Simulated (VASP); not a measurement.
# LaPSe4 (I222) in VASP: single point with PBE

Aim: the single point of LaPSe4 with PBE.

All numbers are computed with VASP 6.6.1; they aren't measurements. Logs are shortened: lines on timing, memory, paths and dates and some standing lists are left out, and cuts for length are marked.

## 1. The cell of the first run

It takes space group I222 (No. 23, orthorhombic). Conventional cell: a = 6.176 Å, b = 7.180 Å, c = 7.659 Å, α = 90.00°, β = 90.00°, γ = 90.00°. Within 4.1 Å of La (site symmetry 222) lie 8 Se at 3.08 to 3.24 Å and 2 P at 3.83 Å. P (site symmetry 222) has 4 Se at 2.23 Å within 3.0 Å. Within 3.1 Å of Se (site symmetry 1) lie 1 P at 2.23 Å and 1 La at 3.08 Å.

The cell was generated, and may not be a known phase.

## 2. Single point, PBE

The input, INCAR:

```
SYSTEM = LaPSe4
PREC = Accurate
ENCUT = 500
EDIFF = 1E-6
ISMEAR = 0
SIGMA = 0.15
LREAL = .False.
LASPH = .True.
NELM = 200
ALGO = Normal
ISIF = 2
LWAVE = .False.
LCHARG = .False.
GGA = PE
NBANDS = 29
GGA_COMPAT = .False.
LMAXMIX = 6
```

The input, KPOINTS:

```
Automatic mesh
0
Gamma
  3 3 3
  0 0 0
```

The input, POSCAR:

```
LaPSe4
1.0
   -3.8294345566      3.0879462923      3.5899999709
    3.8294345566     -3.0879462923      3.5899999709
    3.8294345566      3.0879462923     -3.5899999709
La P Se
1 1 4
Direct
    0.0000000000      0.0000000000      0.0000000000
    0.0000000000      0.5000000000      0.5000000000
    0.3829256444      0.8431093507      0.8861448711
    0.9569644796      0.4967807733      0.1138551289
    0.0430355204      0.1568906493      0.5398162937
    0.6170743556      0.5032192267      0.4601837063
```

Potentials or basis: VASP PAW PBE potentials, release 64 (La, P, Se).

Run with:

```
$ cat potpaw_PBE.64/La/POTCAR potpaw_PBE.64/P/POTCAR potpaw_PBE.64/Se/POTCAR > POTCAR
$ mpirun -np 1 vasp_std > vasp.out
```

OUTCAR:

```text
SYSTEM = LaPSe4
   PREC = Accurate
   ENCUT = 500
   EDIFF = 1E-6
   ISMEAR = 0
   LREAL = .False.
   LASPH = .True.
   NELM = 200
   ISIF = 2
   GGA = PE

 ion  position               nearest neighbor table
   1  0.000  0.000  0.000-   3 3.08   4 3.08   5 3.08   6 3.08
   2  0.000  0.500  0.500-   6 2.23   5 2.23   3 2.23   4 2.23
   3  0.383  0.843  0.886-   2 2.23   1 3.08
   4  0.957  0.497  0.114-   2 2.23   1 3.08
   5  0.043  0.157  0.540-   2 2.23   1 3.08
   6  0.617  0.503  0.460-   2 2.23   1 3.08

  LATTYP: Found a body centered orthorhombic cell.
 ALAT       =     6.1758925846
 B/A-ratio  =     1.1625849775
 C/A-ratio  =     1.2401234329

  Lattice vectors:

 A1 = (  -3.8294345566,  -3.0879462923,  -3.5899999709)
 A2 = (  -3.8294345566,   3.0879462923,   3.5899999709)
 A3 = (   3.8294345566,   3.0879462923,  -3.5899999709)

Analysis of symmetry for initial positions (statically):
=====================================================================
 Subroutine PRICEL returns:
 Original cell was already a primitive cell.

 Routine SETGRP: Setting up the symmetry group for a
 body centered orthorhombic supercell.

 Subroutine GETGRP returns: Found  4 space group operations
 (whereof  4 operations were pure point group operations)
 out of a pool of  8 trial point group operations.

The static configuration has the point symmetry D_2 .

Analysis of symmetry for dynamics (positions and initial velocities):
=====================================================================
 Subroutine PRICEL returns:
 Original cell was already a primitive cell.

 Routine SETGRP: Setting up the symmetry group for a
 body centered orthorhombic supercell.

 Subroutine GETGRP returns: Found  4 space group operations
 (whereof  4 operations were pure point group operations)
 out of a pool of  8 trial point group operations.

The dynamic configuration has the point symmetry D_2 .

 Subroutine INISYM returns: Found  4 space group operations
 (whereof  4 operations are pure point group operations),
 and found     1 'primitive' translations

----------------------------------------------------------------------------------------

                                     Primitive cell

  volume of cell :     169.8083

  direct lattice vectors                    reciprocal lattice vectors
    -3.829434557  3.087946292  3.589999971     0.000000000  0.161919915  0.139275767
     3.829434557 -3.087946292  3.589999971     0.130567579  0.000000000  0.139275767
     3.829434557  3.087946292 -3.589999971     0.130567579  0.161919915  0.000000000

  length of vectors
     6.089998450  6.089998450  6.089998450     0.213578552  0.190907391  0.208004691

  position of ions in fractional coordinates (direct lattice)
     0.000000000  0.000000000  0.000000000
     0.000000000  0.500000000  0.500000000
     0.382925644  0.843109351  0.886144871
     0.956964480  0.496780773  0.113855129
     0.043035520  0.156890649  0.539816294
     0.617074356  0.503219227  0.460183706

  ion indices of the primitive-cell ions
   primitive index   ion index
                 1           1
                 2           2
                 3           3
                 4           4
                 5           5
                 6           6

----------------------------------------------------------------------------------------

 KPOINTS: Automatic mesh

Automatic generation of k-mesh.
 Grid dimensions read from file:
 generate k-points for:    3    3    3

 Generating k-lattice:

  Cartesian coordinates                     Fractional coordinates (reciprocal lattice)
     0.000000000  0.053973305  0.046425256     0.333333333  0.000000000  0.000000000
     0.043522526  0.000000000  0.046425256    -0.000000000  0.333333333  0.000000000
     0.043522526  0.053973305  0.000000000    -0.000000000  0.000000000  0.333333333

  Length of vectors
     0.071192851  0.063635797  0.069334897

  Shift w.r.t. Gamma in fractional coordinates (k-lattice)
     0.000000000  0.000000000  0.000000000

 Subroutine IBZKPT returns following result:
 ===========================================

 Found      8 irreducible k-points:

 Following reciprocal coordinates:
            Coordinates               Weight
  0.000000  0.000000  0.000000      1.000000
  0.333333  0.000000  0.000000      4.000000
 -0.000000  0.333333  0.000000      4.000000
  0.333333  0.333333  0.000000      8.000000
 -0.333333  0.333333  0.000000      4.000000
 -0.333333  0.333333  0.333333      2.000000
  0.333333 -0.333333  0.333333      2.000000
 -0.333333 -0.333333  0.333333      2.000000
   k-points           NKPTS =      8   k-points in BZ     NKDIM =      8   number of bands    NBANDS=     29
   number of dos      NEDOS =    301   number of ions     NIONS =      6
   total plane-waves  NPLWV = 110592
   dimension x,y,z NGX =    48 NGY =   48 NGZ =   48
   dimension x,y,z NGXF=    96 NGYF=   96 NGZF=   96
   ions per type =               1   1   4
   NGX,Y,Z   is equivalent  to a cutoff of  13.10, 13.10, 13.10 a.u.
   NGXF,Y,Z  is equivalent  to a cutoff of  26.21, 26.21, 26.21 a.u.
 SYSTEM =  LaPSe4
   PREC   = accura    normal or accurate (medium, high low for compatibility)
   ISTART =      0    job   : 0-new  1-cont  2-samecut
   ICHARG =      2    charge: 1-file 2-atom 10-const
   ISPIN  =      1    spin polarized calculation?
   LNONCOLLINEAR =      F non collinear calculations
   LSORBIT =      F    spin-orbit coupling
   LASPH  =      T    aspherical Exc in radial PAW
   ENCUT  =  500.0 eV  36.75 Ry    6.06 a.u.  11.10 11.10 11.10*2*pi/ulx,y,z
   NELM   =    200;   NELMIN=  2; NELMDL= -5     # of ELM steps
   EDIFF  = 0.1E-05   stopping-criterion for ELM
   LREAL  =      F    real-space projection
   EDIFFG = 0.1E-04   stopping-criterion for IOM
   NSW    =      0    number of steps for IOM
   IBRION =     -1    ionic relax: 0-MD 1-quasi-New 2-CG
   NFREE  =      0    steps in history (QN), initial steepest desc. (CG)
   ISIF   =      2    stress and relaxation
   ISYM   =      2    0-nonsym 1-usesym 2-fastsym
   POTIM  = 0.5000    time-step for ionic-motion
   TEBEG  =    0.0;   TEEND  =   0.0 temperature during run
   PSTRESS=    0.0 pullay stress
   NELECT =      40.0000    total number of electrons
   NUPDOWN=      -1.0000    fix difference up-down
   EMIN   =  10.00;   EMAX   =-10.00  energy-range for DOS
   EFERMI =   0.00;   METHOD = LEGACY
   ISMEAR =     0;   SIGMA  =   0.15  broadening in eV -4-tet -1-fermi 0-gaus
   EFERMI_NEDOS =   21; number of points for ismear=-14 and -15
   IALGO  =     38    algorithm
   IMIX   =      4    mixing-type and parameters
     AMIX     =   0.40;   BMIX     =  1.00
     AMIX_MAG =   1.60;   BMIX_MAG =  1.00
  volume/ion in A,a.u.               =      28.30       190.99
  Fermi-wavevector in a.u.,A,eV,Ry     =   1.011056  1.910619 13.908342  1.022234
  Thomas-Fermi vector in A             =   2.144083
   LORBIT       =      0    0 simple, 1 ext, 2 COOP (PROOUT), +10 PAW based schemes
   GGA     = PE    functional components
   LHFCALC =     F    Hartree Fock is set to
   AEXX    =    0.0000 exact exchange contribution
   IVDW    =     0    specifies the selected vdW correction
   LEPSILON=     F    determine dielectric tensor
   LRPA    =     F    only Hartree local field effects (RPA)
 non-spin polarized calculation
 Gauss-broadening in eV      SIGMA  =   0.15
  energy-cutoff  :      500.00
  volume of cell :      169.81
 maximum number of plane-waves:      4321
 NGX is ok and might be reduce to    48
   NGX = 23   NGY = 23   NGZ = 23

 number of electron      40.0000000 magnetization

 Free energy of the ion-electron system (eV)
  ---------------------------------------------------
  ext. energy  EPLUGINS =         0.00000000
  ---------------------------------------------------
  free energy    TOTEN  =       -29.53110100 eV

  energy without entropy =      -29.53108739  energy(sigma->0) =      -29.53109420

 E-fermi :   4.0969     XC(G=0):  -8.8463

 val. band max:        3.7045879760   @ k =  -0.3333   0.3333   0.3333
 cond. band min:       4.4889565208   @ k =  -0.3333  -0.3333   0.3333
 fundamental gap:      0.7843685448
 Fermi energy:         4.0969318447

 k-point     1 :       0.0000    0.0000    0.0000
  band No.  band energies     occupation
      1     -29.1315      2.00000
      2     -12.9216      2.00000
      3     -12.8526      2.00000
      4     -12.8210      2.00000
      5     -11.3626      2.00000
      6      -8.8982      2.00000
[... 21 lines left out ...]
     28       5.7912      0.00000
     29       6.0339      0.00000

 k-point     2 :       0.3333    0.0000    0.0000
  band No.  band energies     occupation
      1     -29.1312      2.00000
      2     -12.9631      2.00000
      3     -12.9003      2.00000
      4     -12.8342      2.00000
      5     -11.1893      2.00000
      6      -8.8954      2.00000
[... 21 lines left out ...]
     28       5.9832      0.00000
     29       6.2687      0.00000

 k-point     3 :      -0.0000    0.3333    0.0000
  band No.  band energies     occupation
      1     -29.1312      2.00000
      2     -13.0325      2.00000
      3     -12.8747      2.00000
      4     -12.8382      2.00000
      5     -11.0380      2.00000
      6      -9.0523      2.00000
[... 21 lines left out ...]
     28       5.8941      0.00000
     29       6.0591      0.00000

 k-point     4 :       0.3333    0.3333    0.0000
  band No.  band energies     occupation
      1     -29.1310      2.00000
      2     -13.0344      2.00000
      3     -12.8978      2.00000
      4     -12.8550      2.00000
      5     -10.9563      2.00000
      6      -9.0283      2.00000
[... 21 lines left out ...]
     28       5.9423      0.00000
     29       6.3684      0.00000

 k-point     5 :      -0.3333    0.3333    0.0000
  band No.  band energies     occupation
      1     -29.1312      2.00000
      2     -13.0255      2.00000
      3     -12.8660      2.00000
      4     -12.8498      2.00000
      5     -11.0333      2.00000
      6      -9.0260      2.00000
[... 21 lines left out ...]
     28       6.0427      0.00000
     29       6.1993      0.00000

 k-point     6 :      -0.3333    0.3333    0.3333
  band No.  band energies     occupation
      1     -29.1309      2.00000
      2     -13.0470      2.00000
      3     -12.8992      2.00000
      4     -12.8837      2.00000
      5     -10.9245      2.00000
      6      -9.0006      2.00000
[... 21 lines left out ...]
     28       5.8574      0.00000
     29       6.2904      0.00000

 k-point     7 :       0.3333   -0.3333    0.3333
  band No.  band energies     occupation
      1     -29.1308      2.00000
      2     -13.0032      2.00000
      3     -12.9091      2.00000
      4     -12.8790      2.00000
      5     -11.0443      2.00000
      6      -8.8535      2.00000
[... 21 lines left out ...]
     28       5.9372      0.00000
     29       6.1333      0.00000

 k-point     8 :      -0.3333   -0.3333    0.3333
  band No.  band energies     occupation
      1     -29.1309      2.00000
      2     -13.0025      2.00000
      3     -12.8980      2.00000
      4     -12.8961      2.00000
      5     -11.0503      2.00000
      6      -8.9110      2.00000
[... 21 lines left out ...]
     28       5.9037      0.00000
     29       6.0204      0.00000

------------------------ aborting loop because EDIFF is reached ----------------------------------------

  FORCE on cell =-STRESS in cart. coord.  units (eV):
  Direction    XX          YY          ZZ          XY          YZ          ZX
  --------------------------------------------------------------------------------------
  -------------------------------------------------------------------------------------
  Total        0.0385335      0.0035225     -0.0321483      0.0000000      0.0000000      0.0000000
  in kB        0.3635715      0.0332351     -0.3033262      0.0000000      0.0000000      0.0000000
  external PRESSURE =       0.0311602 kB  Pullay stress =       0.0000000 kB

 VOLUME and BASIS-vectors are now :
 -----------------------------------------------------------------------------
  energy-cutoff  :      500.00
  volume of cell :      169.81
      direct lattice vectors                 reciprocal lattice vectors
    -3.829434557  3.087946292  3.589999971     0.000000000  0.161919915  0.139275767
     3.829434557 -3.087946292  3.589999971     0.130567579  0.000000000  0.139275767
     3.829434557  3.087946292 -3.589999971     0.130567579  0.161919915  0.000000000

 POSITION                                       TOTAL-FORCE (eV/Angst)
 -----------------------------------------------------------------------------------
      0.00000      0.00000      0.00000         0.000000      0.000000      0.000000
      3.82943      0.00000      0.00000         0.000000      0.000000      0.000000
      5.15568      1.31535      1.22021         0.005974      0.016329      0.011051
     -1.32624      1.77260      4.81021        -0.005974     -0.016329      0.011051
      2.50319      1.31535     -1.22021        -0.005974      0.016329     -0.011051
      1.32624      1.77260      2.36979         0.005974     -0.016329     -0.011051
 -----------------------------------------------------------------------------------
    total drift:                               -0.000001     -0.000001     -0.000001

  FREE ENERGIE OF THE ION-ELECTRON SYSTEM (eV)
  ---------------------------------------------------
  free  energy   TOTEN  =       -29.5311010003 eV

  energy  without entropy=      -29.5310873934  energy(sigma->0) =      -29.53109420
```

It took 73 s on 1 thread of Intel Xeon 8481C, shared host; peak memory 0.34 GiB.

What came out:

```yaml
Free_energy: -29.5311 eV
Pressure: 0.0 GPa
Largest_force: 0.021 eV/Å
Band_gap_on_the_k_mesh: 0.78 eV (least direct gap 0.95 eV)
```

Forces on the atoms (eV/Å):
```
La   0.000  0.000  0.000
P    0.000  0.000  0.000
Se   0.006  0.016  0.011
Se  -0.006 -0.016  0.011
Se  -0.006  0.016 -0.011
Se   0.006 -0.016 -0.011
```

Caveat: the k points lie up to 0.44 Å⁻¹ apart; semilocal functionals underestimate gaps, and a narrow one can read as zero; spin-orbit coupling is left out, which moves the levels of the heavy elements. A k mesh can miss the band edges.
